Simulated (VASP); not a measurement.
# Si6N in VASP: relaxation of the atoms with PBEsol

Aim: the relaxation of the atoms of Si6N with PBEsol.

Program: VASP 6.6.1. These are calculated values, not measurements. Logs are shortened: lines on timing, memory, paths and dates and some standing lists are left out, and cuts for length are marked.

## 1. The cell of the first run

The cell holds a slab with vacuum, 7 atoms: a = 3.825 Å, b = 3.825 Å, c = 26.121 Å, α = 90.00°, β = 90.00°, γ = 120.00°.

## 2. Relaxation of the atoms, PBEsol, collinear spin, ferromagnetic start

INCAR

```
SYSTEM = Si6N
PREC     = Accurate       ! precision mode
ENCUT    = 520            ! plane-wave cutoff, eV
EDIFF    = 1E-6           ! SCF threshold, eV
ISMEAR   = 0              ! smearing method
SIGMA    = 0.05           ! smearing width, eV
LREAL    = .False.        ! projectors in reciprocal space
LASPH    = .True.         ! aspherical terms in the spheres
NELM     = 150            ! most SCF steps
ALGO     = Normal         ! electronic algorithm
ISIF     = 2              ! what is computed and relaxed
LWAVE    = .False.        ! write WAVECAR
LCHARG   = .False.        ! write CHGCAR
ISPIN    = 2              ! spin polarisation
MAGMOM   = 0 0 0 0 0 0 3  ! initial moments
LORBIT   = 11             ! projections on sites
LDIPOL   = .True.       
IDIPOL   = 3            
DIPOL    = 0.5 0.5 0.489
GGA      = PS             ! functional
IBRION   = 2              ! ionic algorithm
NSW      = 90             ! ionic steps
EDIFFG   = -0.03          ! ionic threshold
KPAR     = 4
```

KPOINTS

```
regular mesh
0
Gamma
  9 9 1
  0 0 0
```

POSCAR

```
Si6N
1.0
    3.8248883485      0.0000000000      0.0000000000
   -1.9124441742      3.3124504764      0.0000000000
    0.0000000000      0.0000000000     26.1211317360
Si N
6 1
Selective dynamics
Direct
    0.6666666667      0.3333333333      0.3254070339  F F F
    0.3333333333      0.6666666667      0.3559122530  F F F
    0.3333333333      0.6666666667      0.4464642100  F F F
    0.6666666667      0.3333333333      0.4756407796  T T T
    0.6666666667      0.3333333333      0.5672640784  T T T
    0.3333333333      0.6666666667      0.5929366659  T T T
    0.3333333333      0.6666666667      0.6626120543  T T T
```

Potentials or basis: VASP PAW PBE potentials, release 64 (Si, N).

Command:

```bash
> cat potpaw_PBE.64/Si/POTCAR potpaw_PBE.64/N/POTCAR > POTCAR
> mpirun -np 4 vasp_std > vasp.out
```

OUTCAR:

```text
SYSTEM = Si6N
   PREC = Accurate
   ENCUT = 520
   EDIFF = 1E-6
   ISMEAR = 0
   LREAL = .False.
   LASPH = .True.
   NELM = 150
   ISIF = 2
   ISPIN = 2
   LORBIT = 11
   GGA = PS
   IBRION = 2
   NSW = 90
   EDIFFG = -0.03

 ion  position               nearest neighbor table
   1  0.667  0.333  0.325-   2 2.35   2 2.35   2 2.35
   2  0.333  0.667  0.356-   1 2.35   1 2.35   1 2.35   3 2.37
   3  0.333  0.667  0.446-   4 2.34   4 2.34   4 2.34   2 2.37
   4  0.667  0.333  0.476-   3 2.34   3 2.34   3 2.34   5 2.39
   5  0.667  0.333  0.567-   6 2.31   6 2.31   6 2.31   4 2.39
   6  0.333  0.667  0.593-   7 1.82   5 2.31   5 2.31   5 2.31
   7  0.333  0.667  0.663-   6 1.82

  LATTYP: Found a hexagonal cell.
 ALAT       =     3.8248883485
 C/A-ratio  =     6.8292533941

  Lattice vectors:

 A1 = (   3.8248883485,   0.0000000000,   0.0000000000)
 A2 = (  -1.9124441742,   3.3124504764,   0.0000000000)
 A3 = (   0.0000000000,   0.0000000000,  26.1211317360)

Analysis of symmetry for initial positions (statically):
=====================================================================
 Subroutine PRICEL returns:
 Original cell was already a primitive cell.

 Routine SETGRP: Setting up the symmetry group for a
 hexagonal supercell.

 Subroutine GETGRP returns: Found  6 space group operations
 (whereof  6 operations were pure point group operations)
 out of a pool of 24 trial point group operations.

The static configuration has the point symmetry C_3v.

Analysis of symmetry for dynamics (positions and initial velocities):
=====================================================================
 Subroutine PRICEL returns:
 Original cell was already a primitive cell.

 Routine SETGRP: Setting up the symmetry group for a
 hexagonal supercell.

 Subroutine GETGRP returns: Found  6 space group operations
 (whereof  6 operations were pure point group operations)
 out of a pool of 24 trial point group operations.

The dynamic configuration has the point symmetry C_3v.

Analysis of constrained symmetry for selective dynamics:
=====================================================================
 Subroutine PRICEL returns:
 Original cell was already a primitive cell.

 Routine SETGRP: Setting up the symmetry group for a
 hexagonal supercell.

[... 173 lines left out ...]
  -------------------------------------------------------------------------------------
  Total        1.3954287      1.3954287     -1.1289482      0.0000000      0.0000000      0.0000000
  in kB        6.7555091      6.7555091     -5.4654314      0.0000000      0.0000000      0.0000000
  external PRESSURE =       2.6818623 kB  Pullay stress =       0.0000000 kB
[... 104 lines left out ...]
  FREE ENERGIE OF THE ION-ELECTRON SYSTEM (eV)
  ---------------------------------------------------
  free  energy   TOTEN  =       -38.0173980472 eV

  energy  without entropy=      -38.0159492219  energy(sigma->0) =      -38.01667363

[... ionic steps 4 to 12 ...]

--------------------------------------- Ionic step       13  -------------------------------------------

 number of electron      28.9999998 magnetization       0.9914040

------------------------ aborting loop because EDIFF is reached ----------------------------------------
[... 77 lines left out ...]
--------------------------------------- Ionic step       15  -------------------------------------------

 number of electron      28.9999998 magnetization       0.9915345

 dipolmoment           0.000000      0.000000      0.203935 electrons x Angstroem

 Free energy of the ion-electron system (eV)
  ---------------------------------------------------
  ext. energy  EPLUGINS =         0.00000000
  ---------------------------------------------------
  free energy    TOTEN  =       -38.03552742 eV

  energy without entropy =      -38.03330222  energy(sigma->0) =      -38.03441482

 E-fermi :  -1.5697     XC(G=0):  -4.3192

 val. band max:       -1.5713471985   @ k =   0.1111   0.0000   0.0000
 cond. band min:      -1.5137909332   @ k =   0.4444   0.0000   0.0000
 fundamental gap:      0.0575562653
 Fermi energy:        -1.5697340650

 spin component 1

 k-point     1 :       0.0000    0.0000    0.0000
  band No.  band energies     occupation
      1     -16.3015      1.00000
      2     -13.2912      1.00000
      3     -12.2899      1.00000
      4     -11.4019      1.00000
      5      -7.4224      1.00000
      6      -5.2541      1.00000
[... 252 lines left out ...]
      6      -8.2982      1.00000
[... 12 lines left out ...]
     19       2.3427      0.00000
     20       2.6799      0.00000
 Fermi energy:        -1.5697340650

 spin component 2

 k-point     1 :       0.0000    0.0000    0.0000
  band No.  band energies     occupation
      1     -14.5788      1.00000
      2     -13.3141      1.00000
      3     -12.2781      1.00000
      4     -11.1658      1.00000
      5      -7.5124      1.00000
      6      -5.1798      1.00000
[... 265 lines left out ...]
     19       2.3371      0.00000
     20       2.6771      0.00000

------------------------ aborting loop because EDIFF is reached ----------------------------------------

 vacuum level on the upper side and lower side of the slab       (xc-potential included)         1.384        -1.468

  FORCE on cell =-STRESS in cart. coord.  units (eV):
  Direction    XX          YY          ZZ          XY          YZ          ZX
  --------------------------------------------------------------------------------------
  -------------------------------------------------------------------------------------
  Total        0.2780001      0.2780001      0.0038796      0.0000000     -0.0000000      0.0000000
  in kB        1.3458462      1.3458462      0.0187818      0.0000000     -0.0000000      0.0000000
  external PRESSURE =       0.9034914 kB  Pullay stress =       0.0000000 kB
[... 22 lines left out ...]
  FREE ENERGIE OF THE ION-ELECTRON SYSTEM (eV)
  ---------------------------------------------------
  free  energy   TOTEN  =       -38.0355274185 eV

  energy  without entropy=      -38.0333022163  energy(sigma->0) =      -38.03441482

 reached required accuracy - stopping structural energy minimisation

 vacuum level on the upper side and lower side of the slab         6.053         3.143

 total charge

# of ion       s       p       d       tot
------------------------------------------
    1        0.794   0.853   0.000   1.647
    2        0.756   0.923   0.000   1.679
    3        0.761   0.922   0.000   1.683
    4        0.756   0.929   0.000   1.685
    5        0.765   0.925   0.000   1.691
    6        0.752   0.968   0.000   1.720
    7        1.340   2.107   0.000   3.448
--------------------------------------------------
tot          5.926   7.627   0.000  13.553

 magnetization (x)

# of ion       s       p       d       tot
------------------------------------------
    1       -0.035  -0.174   0.000  -0.209
    2       -0.002  -0.012   0.000  -0.014
    3       -0.008  -0.034   0.000  -0.042
    4       -0.001   0.003   0.000   0.001
    5        0.019   0.067   0.000   0.086
    6       -0.011  -0.041   0.000  -0.052
    7        0.022   1.032   0.000   1.054
--------------------------------------------------
tot         -0.016   0.841   0.000   0.825
```

OSZICAR:

```text
N       E                     dE             d eps       ncg     rms          rms(c)
DAV:   1     0.155486316852E+03    0.15549E+03   -0.96385E+03   960   0.106E+03
DAV:   2    -0.188830038090E+02   -0.17437E+03   -0.17063E+03  1432   0.191E+02
[... 293 lines left out ...]
DAV:  11    -0.380354418443E+02   -0.51310E-04   -0.64021E-07   792   0.294E-03    0.104E-03
DAV:  12    -0.380354879928E+02   -0.46148E-04   -0.86002E-07   872   0.299E-03    0.695E-04
DAV:  13    -0.380355124107E+02   -0.24418E-04   -0.33702E-07   756   0.193E-03    0.421E-04
DAV:  14    -0.380355252256E+02   -0.12815E-04   -0.23606E-07   632   0.147E-03    0.194E-04
DAV:  15    -0.380355267990E+02   -0.15734E-05   -0.27022E-08   500   0.625E-04    0.108E-04
DAV:  16    -0.380355274185E+02   -0.61954E-06   -0.12522E-08   564   0.368E-04
  15 F= -.38035527E+02 E0= -.38034415E+02  d E =-.130144E-03  mag=     0.9915
```

It took 21 min on 4 MPI ranks of AMD EPYC 7R43 (Zen 3), shared host; peak memory 0.58 GiB.

What came out:

| Property | Result |
| --- | --- |
| Free energy | -38.0355 eV |
| Energy gained by relaxing | 14.4 meV/atom |
| Ionic steps | 15 |
| Band gap on the k mesh | zero (filled and empty bands overlap) |
| Net moment | 0.99 μB per cell |
| Site moments | Si -0.21, -0.01, -0.04, +0.00, +0.09, -0.05; N +1.05 μB |
| Valence electrons inside the program's atomic spheres | Si 1.65, 1.68, 1.69, 1.72 (each value once); N 3.45 |

The path:
| step | energy change (eV) | largest force on free atoms (eV/Å) | pressure (GPa) |
| --- | --- | --- | --- |
| 1 | 0.0000 | 1.7797 | 0.27 |
| 2 | -0.0551 | 1.3703 | 0.74 |
| 3 | -0.0825 | 0.3417 | 0.54 |
| 4 | -0.0887 | 0.1655 | 0.47 |
| 5 | -0.0897 | 0.1719 | 0.42 |
| 6 | -0.0923 | 0.1104 | 0.40 |
| 7 | -0.0936 | 0.1406 | 0.36 |
| 8 | -0.0949 | 0.1386 | 0.27 |
| 9 | -0.0949 | 0.1382 | 0.27 |
| 10 | -0.0967 | 0.1222 | 0.25 |
| 11 | -0.1000 | 0.0740 | 0.16 |
| 12 | -0.0976 | 0.1314 | -0.01 |
| 13 | -0.1005 | 0.0455 | 0.11 |
| 14 | -0.1004 | 0.0821 | 0.06 |
| 15 | -0.1007 | 0.0166 | 0.09 |

Final structure:
```xyz
7
Lattice="3.8249 0.0000 0.0000 -1.9124 3.3125 0.0000 0.0000 0.0000 26.1211" Properties=species:S:1:pos:R:3 pbc="T T T"
Si    1.9124    1.1042    8.5000
Si    0.0000    2.2083    9.2968
Si    0.0000    2.2083   11.6622
Si    1.9124    1.1042   12.4595
Si    1.9124    1.1042   14.8250
Si    0.0000    2.2083   15.6408
N     0.0000    2.2083   17.3838
```

Levels at points of the mesh, in eV from the Fermi level:
Spin up:
| k point | band 12 | band 13 | band 14 | band 15 | band 16 | band 17 | band 18 | band 19 |
| --- | --- | --- | --- | --- | --- | --- | --- | --- |
| (0.00, 0.00, 0.00) | -0.30 | -0.30 | 0.22 | 0.22 | 0.33 | 1.43 | 1.97 | 2.59 |
Spin down:
| k point | band 11 | band 12 | band 13 | band 14 | band 15 | band 16 | band 17 | band 18 |
| --- | --- | --- | --- | --- | --- | --- | --- | --- |
| (0.00, 0.00, 0.00) | -0.79 | -0.20 | -0.20 | -0.16 | 1.31 | 1.31 | 1.38 | 1.94 |

Caveat: the PAW data sets were made with another functional, which shifts forces and pressure a little.

The gap in the log of VASP goes by the Fermi energy; the results here count the filled bands.